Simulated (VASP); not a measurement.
# Sn (Fd-3m) in VASP: further runs

Runs on Sn. Level: PBE. Tasks: relaxation of cell and atoms, single point.

Program: VASP 6.6.1. These are calculated values, not measurements. Logs are shortened: lines on timing, memory, paths and dates and some standing lists are left out, and cuts for length are marked.

## (1) The cell of the first run

The structure is cubic, space group Fd-3m (No. 227). The conventional cell has a = 6.491 Å, b = 6.491 Å, c = 6.491 Å, α = 90.00°, β = 90.00°, γ = 90.00°. Sn (site symmetry -43m) has 4 Sn at 2.81 Å within 3.7 Å.

This isn't the form of Sn at room conditions, which is tetragonal (white tin).

## (2) Relaxation of cell and atoms, PBE

INCAR reads:

```
SYSTEM = Sn
PREC = Accurate ; ENCUT = 600
EDIFF = 1E-6 ; ISMEAR = -1
SIGMA = 0.1 ; LREAL = .False.
LASPH = .True. ; NELM = 100
ALGO = Normal ; ISIF = 3
LWAVE = .False. ; LCHARG = .False.
GGA = PE ; IBRION = 2
NSW = 80 ; EDIFFG = -0.01
```

KPOINTS reads:

```
regular mesh
0
Gamma
  9 9 9
  0 0 0
```

POSCAR reads:

```
Sn
1.0
    0.0000000000      3.2456000000      3.2456000000
    3.2456000000      0.0000000000      3.2456000000
    3.2456000000      3.2456000000      0.0000000000
Sn
2
Direct
    0.5000000000      0.5000000000      0.5000000000
    0.7500000000      0.7500000000      0.7500000000
```

Potentials or basis: VASP PAW PBE potentials, release 64 (Sn_d).

On the command line:

```
$ cat potpaw_PBE.64/Sn_d/POTCAR > POTCAR
$ mpirun -np 1 vasp_std > vasp.out
```

OUTCAR:

```text
SYSTEM = Sn
   PREC = Accurate
   ENCUT = 600
   EDIFF = 1E-6
   ISMEAR = -1
   LREAL = .False.
   LASPH = .True.
   NELM = 100
   ISIF = 3
   GGA = PE
   IBRION = 2
   NSW = 80
   EDIFFG = -0.01

 ion  position               nearest neighbor table
   1  0.500  0.500  0.500-   2 2.81   2 2.81   2 2.81   2 2.81
   2  0.750  0.750  0.750-   1 2.81   1 2.81   1 2.81   1 2.81

  LATTYP: Found a face centered cubic cell.
 ALAT       =     6.4912000000

  Lattice vectors:

 A1 = (   0.0000000000,   3.2456000000,   3.2456000000)
 A2 = (   3.2456000000,   0.0000000000,   3.2456000000)
 A3 = (   3.2456000000,   3.2456000000,   0.0000000000)

Analysis of symmetry for initial positions (statically):
=====================================================================
 Subroutine PRICEL returns:
 Original cell was already a primitive cell.

 Routine SETGRP: Setting up the symmetry group for a
 face centered cubic supercell.

 Subroutine GETGRP returns: Found 48 space group operations
 (whereof 24 operations were pure point group operations)
 out of a pool of 48 trial point group operations.

The static configuration has the point symmetry T_d .
 The point group associated with its full space group is O_h .

Analysis of symmetry for dynamics (positions and initial velocities):
=====================================================================
 Subroutine PRICEL returns:
 Original cell was already a primitive cell.

 Routine SETGRP: Setting up the symmetry group for a
 face centered cubic supercell.

 Subroutine GETGRP returns: Found 48 space group operations
 (whereof 24 operations were pure point group operations)
 out of a pool of 48 trial point group operations.

The dynamic configuration has the point symmetry T_d .
 The point group associated with its full space group is O_h .

 Subroutine INISYM returns: Found 48 space group operations
 (whereof 24 operations are pure point group operations),
 and found     1 'primitive' translations

----------------------------------------------------------------------------------------

                                     Primitive cell

  volume of cell :      68.3778

  direct lattice vectors                    reciprocal lattice vectors
     0.000000000  3.245600000  3.245600000    -0.154054720  0.154054720  0.154054720
     3.245600000  0.000000000  3.245600000     0.154054720 -0.154054720  0.154054720
     3.245600000  3.245600000  0.000000000     0.154054720  0.154054720 -0.154054720

  length of vectors
     4.589971538  4.589971538  4.589971538     0.266830603  0.266830603  0.266830603

  position of ions in fractional coordinates (direct lattice)
     0.500000000  0.500000000  0.500000000
     0.750000000  0.750000000  0.750000000

  ion indices of the primitive-cell ions
   primitive index   ion index
[... 61 lines left out ...]
   ions per type =               2
   NGX,Y,Z   is equivalent  to a cutoff of  14.49, 14.49, 14.49 a.u.
   NGXF,Y,Z  is equivalent  to a cutoff of  28.98, 28.98, 28.98 a.u.
 SYSTEM =  Sn
   PREC   = accura    normal or accurate (medium, high low for compatibility)
   ISTART =      0    job   : 0-new  1-cont  2-samecut
   ICHARG =      2    charge: 1-file 2-atom 10-const
   ISPIN  =      1    spin polarized calculation?
   LNONCOLLINEAR =      F non collinear calculations
   LSORBIT =      F    spin-orbit coupling
   LASPH  =      T    aspherical Exc in radial PAW
   ENCUT  =  600.0 eV  44.10 Ry    6.64 a.u.   9.17  9.17  9.17*2*pi/ulx,y,z
   NELM   =    100;   NELMIN=  2; NELMDL= -5     # of ELM steps
   EDIFF  = 0.1E-05   stopping-criterion for ELM
   LREAL  =      F    real-space projection
   EDIFFG = -.1E-01   stopping-criterion for IOM
   NSW    =     80    number of steps for IOM
   IBRION =      2    ionic relax: 0-MD 1-quasi-New 2-CG
   NFREE  =      1    steps in history (QN), initial steepest desc. (CG)
   ISIF   =      3    stress and relaxation
   ISYM   =      2    0-nonsym 1-usesym 2-fastsym
   POTIM  = 0.5000    time-step for ionic-motion
   TEBEG  =    0.0;   TEEND  =   0.0 temperature during run
   PSTRESS=    0.0 pullay stress
   NELECT =      28.0000    total number of electrons
   NUPDOWN=      -1.0000    fix difference up-down
   EMIN   =  10.00;   EMAX   =-10.00  energy-range for DOS
   EFERMI =   0.00;   METHOD = LEGACY
   ISMEAR =    -1;   SIGMA  =   0.10  broadening in eV -4-tet -1-fermi 0-gaus
   EFERMI_NEDOS =   21; number of points for ismear=-14 and -15
   IALGO  =     38    algorithm
   IMIX   =      4    mixing-type and parameters
     AMIX     =   0.40;   BMIX     =  1.00
     AMIX_MAG =   1.60;   BMIX_MAG =  1.00
  volume/ion in A,a.u.               =      34.19       230.72
  Fermi-wavevector in a.u.,A,eV,Ry     =   1.215689  2.297319 20.108049  1.477900
  Thomas-Fermi vector in A             =   2.351068
   LORBIT       =      0    0 simple, 1 ext, 2 COOP (PROOUT), +10 PAW based schemes
   GGA     = PE    functional components
   LHFCALC =     F    Hartree Fock is set to
   AEXX    =    0.0000 exact exchange contribution
   IVDW    =     0    specifies the selected vdW correction
   LEPSILON=     F    determine dielectric tensor
   LRPA    =     F    only Hartree local field effects (RPA)
 conjugate gradient relaxation of ions
 non-spin polarized calculation
  energy-cutoff  :      600.00
  volume of cell :       68.38
 maximum number of plane-waves:      2301
 NGX is ok and might be reduce to    40

--------------------------------------- Ionic step        1  -------------------------------------------

 number of electron      28.0000005 magnetization

 Free energy of the ion-electron system (eV)
  ---------------------------------------------------
  ext. energy  EPLUGINS =         0.00000000
  ---------------------------------------------------
  free energy    TOTEN  =        -7.64293401 eV

  energy without entropy =       -7.63595232  energy(sigma->0) =       -7.63944317

 E-fermi :   5.6425     XC(G=0):  -8.8729

 val. band max:        5.4855590649   @ k =   0.1111   0.0000   0.0000
 cond. band min:       5.6442229067   @ k =   0.4444   0.0000   0.0000
 fundamental gap:      0.1586638419
 Fermi energy:         5.6425301996

 k-point     1 :       0.0000    0.0000    0.0000
  band No.  band energies     occupation
      1     -16.0496      2.00000
      2     -16.0496      2.00000
      3     -16.0496      2.00000
      4     -15.9900      2.00000
      5     -15.9900      2.00000
      6     -15.6817      2.00000
[... 566 lines left out ...]
--------------------------------------- Ionic step        3  -------------------------------------------

 number of electron      27.9999997 magnetization

 Free energy of the ion-electron system (eV)
  ---------------------------------------------------
  ext. energy  EPLUGINS =         0.00000000
  ---------------------------------------------------
  free energy    TOTEN  =        -7.69292839 eV

  energy without entropy =       -7.68380580  energy(sigma->0) =       -7.68836709

 E-fermi :   4.8386     XC(G=0):  -8.5496

 val. band max:        4.7500391310   @ k =   0.1111   0.0000   0.0000
 cond. band min:       4.8917528761   @ k =   0.3333   0.0000   0.0000
 fundamental gap:      0.1417137450
 Fermi energy:         4.8385770368

 k-point     1 :       0.0000    0.0000    0.0000
  band No.  band energies     occupation
      1     -16.6808      2.00000
      2     -16.6808      2.00000
      3     -16.6808      2.00000
      4     -16.6309      2.00000
      5     -16.6309      2.00000
      6     -16.3788      2.00000
[... 524 lines left out ...]
  FREE ENERGIE OF THE ION-ELECTRON SYSTEM (eV)
  ---------------------------------------------------
  free  energy   TOTEN  =        -7.6929283856 eV

  energy  without entropy=       -7.6838057962  energy(sigma->0) =       -7.68836709

 reached required accuracy - stopping structural energy minimisation
```

OSZICAR:

```text
N       E                     dE             d eps       ncg     rms          rms(c)
DAV:   1     0.215121260277E+03    0.21512E+03   -0.16541E+04  1260   0.247E+03
[... 24 lines left out ...]
DAV:   1    -0.785835154624E+01   -0.16963E+00   -0.35970E+00  1388   0.317E+01    0.217E+00
DAV:   2    -0.772460021808E+01    0.13375E+00   -0.24756E-01  1592   0.854E+00    0.966E-01
DAV:   3    -0.769448375797E+01    0.30116E-01   -0.91610E-02  1630   0.496E+00    0.143E-01
DAV:   4    -0.769300391761E+01    0.14798E-02   -0.34782E-03  1334   0.749E-01    0.344E-02
DAV:   5    -0.769292917247E+01    0.74745E-04   -0.18453E-04  1830   0.129E-01    0.171E-02
DAV:   6    -0.769292612857E+01    0.30439E-05   -0.24752E-05  1274   0.705E-02    0.812E-03
DAV:   7    -0.769292819328E+01   -0.20647E-05   -0.16568E-06  1094   0.939E-03    0.136E-03
DAV:   8    -0.769292838558E+01   -0.19230E-06   -0.81782E-07   970   0.591E-03
   3 F= -.76929284E+01 E0= -.76883671E+01  d E =-.499944E-01
```

CONTCAR:

```text
Sn
   1.00000000000000
     0.0000000000000000    3.3277276090941714    3.3277276090941714
     3.3277276090941714   -0.0000000000000000    3.3277276090941714
     3.3277276090941714    3.3277276090941714   -0.0000000000000000
  Sn
     2
Direct
     0.5000000000000000    0.5000000000000000    0.5000000000000000
     0.7500000000000000    0.7500000000000000    0.7500000000000000

  0.00000000E+00  0.00000000E+00  0.00000000E+00
  0.00000000E+00  0.00000000E+00  0.00000000E+00
```

Run time: 1.9 min. Hardware: 1 thread of AMD EPYC 7R13 (Zen 3), shared host; peak memory 0.23 GiB.

Results:

- Free energy: -7.6929 eV
- Relaxed volume: 36.85 Å³/atom
- Relaxed cell: a = 4.706 Å, b = 4.706 Å, c = 4.706 Å, α = 60.00°, β = 60.00°, γ = 60.00°
- Space group after relaxing (to 0.1 Å): Fd-3m (No. 227)
- Energy gained by relaxing: 25.0 meV/atom
- Ionic steps: 3
- Pressure after relaxing: 0.0 GPa
- Band gap on the k mesh: zero (bands 14 and 15 overlap by 0.21 eV)

Step by step:
```csv
step,energy change (eV),largest force (eV/Å),pressure (GPa),volume (Å³)
1,0.0000,0.0000,3.23,68.38
2,-0.0458,0.0000,-0.77,75.43
3,-0.0500,0.0000,-0.01,73.70
```

Final structure:
```cif
data_structure
_symmetry_space_group_name_H-M 'P 1'
_symmetry_Int_Tables_number 1
_cell_length_a 4.7061
_cell_length_b 4.7061
_cell_length_c 4.7061
_cell_angle_alpha 60.000
_cell_angle_beta 60.000
_cell_angle_gamma 60.000
_cell_volume 73.70
loop_
_atom_site_label
_atom_site_type_symbol
_atom_site_fract_x
_atom_site_fract_y
_atom_site_fract_z
_atom_site_occupancy
Sn1 Sn 0.50000 0.50000 0.50000 1
Sn2 Sn 0.75000 0.75000 0.75000 1
```

Levels at points of the mesh, in eV from the Fermi level:
| k point | band 11 | band 12 | band 13 | band 14 | band 15 | band 16 | band 17 | band 18 |
| --- | --- | --- | --- | --- | --- | --- | --- | --- |
| (0.00, 0.00, 0.00) | -10.09 | -1.12 | 0.12 | 0.12 | 0.12 | 2.18 | 2.18 | 2.18 |

Caveat: spin-orbit coupling is left out, which moves the levels of the heavy elements.

## (3) Single point, PBE (33.94 Å³/atom)

This run uses another cell than the first one, of 33.94 Å³/atom.

INCAR reads:

```
PREC = Accurate
ENCUT = 520
EDIFF = 1E-7
ISMEAR = -1
SIGMA = 0.1
LREAL = False
LASPH = True
NELM = 60
ALGO = Normal
ISIF = 2
LWAVE = False
LCHARG = False
GGA = PE
NBANDS = 21
```

KPOINTS reads:

```
regular mesh
0
Gamma
  14 14 14
```

POSCAR reads:

```
Sn
1.0
    0.0000000000      3.2376509584      3.2376509584
    3.2376509584      0.0000000000      3.2376509584
    3.2376509584      3.2376509584      0.0000000000
Sn
2
Direct
    0.5000000000      0.5000000000      0.5000000000
    0.7500000000      0.7500000000      0.7500000000
```

Potentials or basis: VASP PAW PBE potentials, release 64 (Sn_d).

On the command line:

```
$ cat potpaw_PBE.64/Sn_d/POTCAR > POTCAR
$ mpirun -np 1 vasp_std > vasp.out
```

OUTCAR:

```text
PREC = Accurate
   ENCUT = 520
   EDIFF = 1E-7
   ISMEAR = -1
   LREAL = False
   LASPH = True
   NELM = 60
   ISIF = 2
   GGA = PE

 ion  position               nearest neighbor table
   1  0.500  0.500  0.500-   2 2.80   2 2.80   2 2.80   2 2.80
   2  0.750  0.750  0.750-   1 2.80   1 2.80   1 2.80   1 2.80

  LATTYP: Found a face centered cubic cell.
 ALAT       =     6.4753019168

  Lattice vectors:

 A1 = (   0.0000000000,   3.2376509584,   3.2376509584)
[... 763 lines left out ...]

------------------------ aborting loop because EDIFF is reached ----------------------------------------

  FORCE on cell =-STRESS in cart. coord.  units (eV):
  Direction    XX          YY          ZZ          XY          YZ          ZX
  --------------------------------------------------------------------------------------
  -------------------------------------------------------------------------------------
  Total        1.5015137      1.5015137      1.5015137      0.0000000      0.0000000      0.0000000
  in kB       35.4421282     35.4421282     35.4421282      0.0000000      0.0000000      0.0000000
  external PRESSURE =      35.4421282 kB  Pullay stress =       0.0000000 kB

 VOLUME and BASIS-vectors are now :
 -----------------------------------------------------------------------------
  energy-cutoff  :      520.00
  volume of cell :       67.88
      direct lattice vectors                 reciprocal lattice vectors
     0.000000000  3.237650958  3.237650958    -0.154432954  0.154432954  0.154432954
     3.237650958  0.000000000  3.237650958     0.154432954 -0.154432954  0.154432954
     3.237650958  3.237650958  0.000000000     0.154432954  0.154432954 -0.154432954

 POSITION                                       TOTAL-FORCE (eV/Angst)
 -----------------------------------------------------------------------------------
      3.23765      3.23765      3.23765        -0.000000     -0.000000     -0.000000
      4.85648      4.85648      4.85648         0.000000      0.000000      0.000000
 -----------------------------------------------------------------------------------
    total drift:                                0.000000      0.000000      0.000000

  FREE ENERGIE OF THE ION-ELECTRON SYSTEM (eV)
  ---------------------------------------------------
  free  energy   TOTEN  =        -7.6357327897 eV

  energy  without entropy=       -7.6315911254  energy(sigma->0) =       -7.63366196
```

OSZICAR:

```text
N       E                     dE             d eps       ncg     rms          rms(c)
DAV:   1     0.231413344364E+03    0.23141E+03   -0.14831E+04  4436   0.194E+03
DAV:   2     0.176746712062E+02   -0.21374E+03   -0.20904E+03  4398   0.450E+02
DAV:   3    -0.688394811868E+01   -0.24559E+02   -0.24414E+02  5018   0.141E+02
DAV:   4    -0.767162743911E+01   -0.78768E+00   -0.78737E+00  5018   0.286E+01
DAV:   5    -0.769801940741E+01   -0.26392E-01   -0.26391E-01  6165   0.510E+00    0.326E+00
DAV:   6    -0.765426325861E+01    0.43756E-01   -0.28471E-02  5931   0.198E+00    0.191E+00
DAV:   7    -0.763351717077E+01    0.20746E-01   -0.46288E-02  4766   0.223E+00    0.164E-01
DAV:   8    -0.763538657300E+01   -0.18694E-02   -0.62466E-03  4888   0.895E-01    0.461E-02
DAV:   9    -0.763569435209E+01   -0.30778E-03   -0.43250E-04  5125   0.187E-01    0.154E-02
DAV:  10    -0.763572874475E+01   -0.34393E-04   -0.55597E-05  5563   0.483E-02    0.558E-03
DAV:  11    -0.763573307309E+01   -0.43283E-05   -0.66010E-06  4883   0.249E-02    0.140E-03
DAV:  12    -0.763573276841E+01    0.30468E-06   -0.70753E-07  5135   0.112E-02    0.745E-04
DAV:  13    -0.763573278972E+01   -0.21312E-07   -0.43697E-08  3599   0.224E-03
   1 F= -.76357328E+01 E0= -.76336620E+01  d E =-.414166E-02
```

stdout:

```text
POSCAR found type information on POSCAR Sn
 POSCAR found :  1 types and       2 ions
 scaLAPACK will be used
 LDA part: xc-table for (Slater+PW92), standard interpolation
 POSCAR, INCAR and KPOINTS ok, starting setup
 FFT: planning ... GRIDC
 FFT: planning ... GRID_SOFT
 FFT: planning ... GRID
 WAVECAR not read
 entering main loop
```

Wall time 2.2 min (1 thread of AMD EPYC 7R13 (Zen 3), shared host); peak memory 0.24 GiB.

Results:

| Property | Result |
| --- | --- |
| Free energy | -7.6357 eV |
| Pressure | 3.5 GPa |
| Band gap on the k mesh | zero (bands 14 and 15 overlap by 0.08 eV) |

Levels at points of the mesh, in eV from the Fermi level:
| k point | band 11 | band 12 | band 13 | band 14 | band 15 | band 16 | band 17 | band 18 |
| --- | --- | --- | --- | --- | --- | --- | --- | --- |
| (0.00, 0.00, 0.00) | -10.72 | -0.66 | 0.02 | 0.02 | 0.02 | 2.09 | 2.09 | 2.09 |
| (0.50, 0.00, 0.00) | -9.08 | -6.39 | -1.20 | -1.20 | -0.06 | 3.17 | 3.17 | 5.58 |
| (0.50, 0.50, 0.00) | -7.60 | -7.60 | -2.55 | -2.55 | 0.75 | 0.75 | 7.70 | 7.70 |

Caveat: the cell stands under pressure; spin-orbit coupling is left out, which moves the levels of the heavy elements.

(Part 1 of 2 ends here.)

The gap in the log of VASP goes by the Fermi energy; the results here count the filled bands.